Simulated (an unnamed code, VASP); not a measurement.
# NaB2 in VASP and in the unnamed code

```
CELL_PARAMETERS angstrom
0.00000 2.77135 4.85642
1.58532 0.00000 4.85642
1.58532 2.77135 0.00000
ATOMIC_POSITIONS crystal
Na 0.00000 0.00000 0.00000
B 0.74280 0.74280 0.25720
B 0.25720 0.25720 0.74280
```

Alike in both runs: functional PBE; k mesh 6 × 6 × 6; occupations gaussian, width 0.1 eV; no spin polarisation.

The unnamed code relaxed the structure, and its values are those at the end. VASP's run is a single point on that final structure, the one shown.

|  | VASP | unnamed code |
| --- | --- | --- |
| version | VASP 6.6.1 | unnamed code |
| potentials or method | VASP PAW PBE potentials, release 64 (Na_pv, B) | scalar-relativistic, plane waves, PAW |
| plane-wave cutoff (eV) | 520 | 420 |
| valence electrons in the cell | 13 | 15 |

```tsv
	VASP	unnamed code	unnamed code less VASP
gap on the k mesh at the Fermi level (eV)	none	none	-
pressure (GPa)	0.1	0.1	-0.03
```

A gap of «none» marks a metal or a gap that the smearing closes. VASP's potentials hold 13 valence electrons a cell and the unnamed code's 15, so a difference there can come from the potentials and not from the codes.

The k mesh is coarse, so the values compare programs but aren't converged.

Time and hardware:

|  | VASP | unnamed code |
| --- | --- | --- |
| wall time | not given | 30 s |
| run on | 1 core | 1 thread |
| processor | Intel Xeon Platinum 8275CL (Skylake/Cascade Lake) | Intel Xeon Platinum 8259CL (Skylake/Cascade Lake) |
| launch command | `mpirun -np 1 vasp_std > vasp.out` | `dft run input.yaml --threads 1 --pin off --max-ram 2048MiB --backend cpu --events-out ev --progress --plain --runs-dir out` |

Each run was timed once on a host shared with other jobs, which can slow it. The unnamed code's time covers its whole relaxation, of 17 steps. The unnamed code was a development build. These times show the scale of the cost.
